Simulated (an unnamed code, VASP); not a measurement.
One calculation of BeS3, two programs

```
Be S
1.0
     5.27256    0.00000    0.00000
     0.00000    5.27256    0.00000
     0.00000    0.00000    5.27256
Be S
2 6
Direct
  0.00000 0.00000 0.00000
  0.50000 0.50000 0.50000
  0.00000 0.50000 0.25000
  0.00000 0.50000 0.75000
  0.25000 0.00000 0.50000
  0.75000 0.00000 0.50000
  0.50000 0.75000 0.00000
  0.50000 0.25000 0.00000
```

Alike in both runs: task relaxation of cell and atoms; functional PBE; k mesh 4 × 4 × 4; occupations gaussian, width 0.1 eV; no spin polarisation.

|  | VASP | unnamed code |
| --- | --- | --- |
| version | VASP 6.6.1 | unnamed code |
| potentials or method | VASP PAW PBE potentials, release 64 (Be, S), cutoff 600 eV | scalar-relativistic, plane waves, PAW |
| valence electrons in the cell | 40 | 40 |

```csv
,VASP,unnamed code,unnamed code less VASP
"gap on the k mesh at the Fermi level, each at its own relaxed structure (eV)",none,none,-
relaxed volume (Å³/atom),14.57,14.62,+0.056
relaxed cell length with the largest relative difference (Å),4.885,4.891,+0.0062
```

A gap of «none» marks a metal or a gap that the smearing closes.

Noted on VASP's run: the volume moved by over 15 %.

Run times:

|  | VASP | unnamed code |
| --- | --- | --- |
| wall time | not given | 13 s |
| run on | 1 core | 1 thread |
| processor | Intel Xeon 8259CL | Intel Xeon Platinum 8488C (Sapphire Rapids) |
| launch command | `mpirun -np 1 vasp_std > vasp.out` | `dft run input.yaml --threads 1 --pin off --max-ram 2560MiB --backend cpu --events-out ev --progress --plain --runs-dir out` |

Each time is that of a single run on a host shared with other jobs, which can slow it. The unnamed code's time covers its whole relaxation, of 5 steps. The unnamed code was a development build.
